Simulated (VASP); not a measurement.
A run of VASP 6.6.1:

Contents of POSCAR:

```
Ge3Pd
1.0
    4.0966894012      0.0000000000      0.0000000000
    0.0000000000      4.0966894012      0.0000000000
    0.0000000000      0.0000000000      4.0966894012
Pd Ge
1 3
Direct
    0.0000000000      0.0000000000      0.0000000000
    0.5000000000      0.5000000000      0.0000000000
    0.5000000000      0.0000000000      0.5000000000
    0.0000000000      0.5000000000      0.5000000000
```

Contents of INCAR.step1:

```
SYSTEM = Ge3Pd
PREC = Accurate ; ENCUT = 410
EDIFF = 1E-5 ; ISMEAR = -1
SIGMA = 0.05 ; LREAL = .FALSE.
LASPH = .TRUE. ; NELM = 120
ALGO = Normal ; ISIF = 2
LWAVE = .TRUE. ; LCHARG = .FALSE.
GGA = PE ; NBANDS = 34
GGA_COMPAT = .FALSE.
```

File INCAR.step2:

```
SYSTEM = Ge3Pd
PREC = Accurate ; ENCUT = 410
EDIFF = 1E-6 ; ISMEAR = -1
SIGMA = 0.05 ; LREAL = .FALSE.
LASPH = .TRUE. ; NELM = 120
ALGO = Normal ; ISIF = 2
LWAVE = .FALSE. ; LCHARG = .FALSE.
GGA = PE ; LHFCALC = .TRUE.
HFSCREEN = 0.2079 ; PRECFOCK = Normal
ISTART = 1 ; NBANDS = 34
GGA_COMPAT = .FALSE.
```

File KPOINTS:

```
regular mesh
0
G
  4 4 4
  0 0 0
```

Potentials or basis: VASP PAW PBE potentials, release 64 (Pd, Ge_d).

The run is started by

```console
$ cat potpaw_PBE.64/Pd/POTCAR potpaw_PBE.64/Ge_d/POTCAR > POTCAR
$ cp INCAR.step1 INCAR
$ mpirun -np 1 vasp_std > vasp.out
$ cp INCAR.step2 INCAR
$ mpirun -np 1 vasp_std > vasp.out
```

Hardware: 1 thread of Intel(R) Xeon(R) Platinum 8124M CPU @ 3.00GHz (Skylake/Cascade Lake), with other jobs on the host.

Question: How long does it take, and how much memory?

Answer: Wall time 65 min on 1 thread of Intel(R) Xeon(R) Platinum 8124M CPU @ 3.00GHz (Skylake/Cascade Lake), on a shared host, peak memory 0.3 GiB. Counts: k points 10.
